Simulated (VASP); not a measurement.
Crystal: MoSe.

```
Mo Se
1.0
     3.13483    0.00000    0.00000
     0.00000    3.13483    0.00000
     0.00000    0.00000    3.13483
Mo Se
1 1
Cartesian
  0.0000 0.0000 0.0000
  1.5674 1.5674 1.5674
```

| Quantity | Value |
| --- | --- |
| Program | VASP 6.6.1 |
| Task | relaxation of cell and atoms |
| Functional | r2SCAN |
| Potentials or basis | VASP PAW PBE potentials, release 64 (Mo_sv, Se) |
| Cutoff | 550 eV |
| k mesh | 6 × 6 × 6 |
| Occupations | gaussian, width 0.1 eV |
| Spin | collinear spin |
| Starting moments | [2.08, -0.31] μB |
| Hubbard terms | Mo d U = 4.38 eV |

At the start: pressure 23.1 GPa; volume 15.40 Å³/atom.

Question: How do energy, volume and symmetry change on relaxing?

Answer: Over 3 steps the energy falls by 135.7 meV/atom and the volume is 17.54 Å³/atom (+13.8 %); space group Pm-3m (No. 221, to 0.1 Å) before and after; moment 2.09 μB per cell.

Step by step:
```
step  energy change (eV)  largest force (eV/Å)  pressure (GPa)  volume (Å³)
   1              0.0000                0.0000           23.06        30.81
   2              0.0904                0.0000          -12.59        41.78
   3             -0.2713                0.0000            0.24        35.07
```

Final structure:
```
Mo Se
1.0
     3.27329    0.00000    0.00000
     0.00000    3.27329    0.00000
     0.00000    0.00000    3.27329
Mo Se
1 1
Direct
  0.00000 0.00000 0.00000
  0.50000 0.50000 0.50000
```

Caveat: the PAW data sets were made with another functional, which shifts forces and pressure a little.

Timing: the r2SCAN+U cell relaxation behind this (2 atoms in its input) needed 22 min (wall time) on one MPI rank of virtual AMD Turin. The command was `mpirun -np 1 vasp_std > vasp.out`. The host was shared, so the time is rough.
